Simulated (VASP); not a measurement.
Set up this calculation in VASP 6.6.1, as the native input.

| Quantity | Value |
| --- | --- |
| Task | single point |
| Functional | PBEsol |
| Potentials or basis | VASP PAW PBE potentials, release 64 (Al, Lu, As) |
| Cutoff | 520 eV |
| k mesh | 4 × 4 × 4 |
| Occupations | fermi-dirac, width 0.039 eV |
| Spin | no spin polarisation |
| Dipole correction | no |
| Further INCAR settings | ALGO = Normal; EDIFF = 1e-07; NBANDS = 27 |

The structure of LuAlAs2 lies in POSCAR:

```
LuAlAs2
1.0
    1.9332920000      1.1161870000      6.2913110000
   -1.9332920000      1.1161870000      6.2913110000
    0.0000000000     -2.2323740000      6.2913110000
Al Lu As
1 1 2
Direct
    1.0093321716     -0.0432418834      0.0325785108
    0.4905443257      0.5099345678      0.5004508809
    0.2533599791      0.2447968650      0.2793842758
    0.7759918673      0.7673056471      0.6901722663
```

The input as run:

INCAR

```
SYSTEM = LuAlAs2
ALGO     = Normal         ! electronic algorithm
EDIFF    = 1E-7           ! SCF threshold, eV
ENCUT    = 520            ! plane-wave cutoff, eV
GGA      = PS             ! functional
ISIF     = 2              ! what is computed and relaxed
ISMEAR   = -1             ! smearing method
LASPH    = .True.         ! aspherical terms in the spheres
LCHARG   = .True.         ! write CHGCAR
LELF     = .True.         ! ELF
LREAL    = .False.        ! projectors in reciprocal space
LVHAR    = .True.       
LWAVE    = .False.        ! write WAVECAR
NBANDS   = 27             ! bands
NELM     = 80             ! most SCF steps
PREC     = Accurate       ! precision mode
SIGMA    = 0.039          ! smearing width, eV
```

KPOINTS

```
k-points
0
Gamma
  4 4 4
  0 0 0
```

Potentials or basis: VASP PAW PBE potentials, release 64 (Al, Lu, As).

Run with:

```console
$ cat potpaw_PBE.64/Al/POTCAR potpaw_PBE.64/Lu/POTCAR potpaw_PBE.64/As/POTCAR > POTCAR
$ mpirun -np 1 vasp_std > vasp.out
```

It gave:

The pressure is 1.0 GPa, the largest force is 1.218 eV/Å and the band gap on the k mesh is zero (band 19 reaches 5.62 eV, above the bottom of band 20 at 4.82 eV).

Caveat: the k points lie up to 0.48 Å⁻¹ apart; the PAW data sets were made with another functional, which shifts forces and pressure a little; spin-orbit coupling is left out, which moves the levels of the heavy elements.

Wall time 3.2 min on 1 thread of Intel(R) Xeon(R) Platinum 8375C CPU @ 2.90GHz (Ice Lake), on a shared host, peak memory 0.41 GiB.
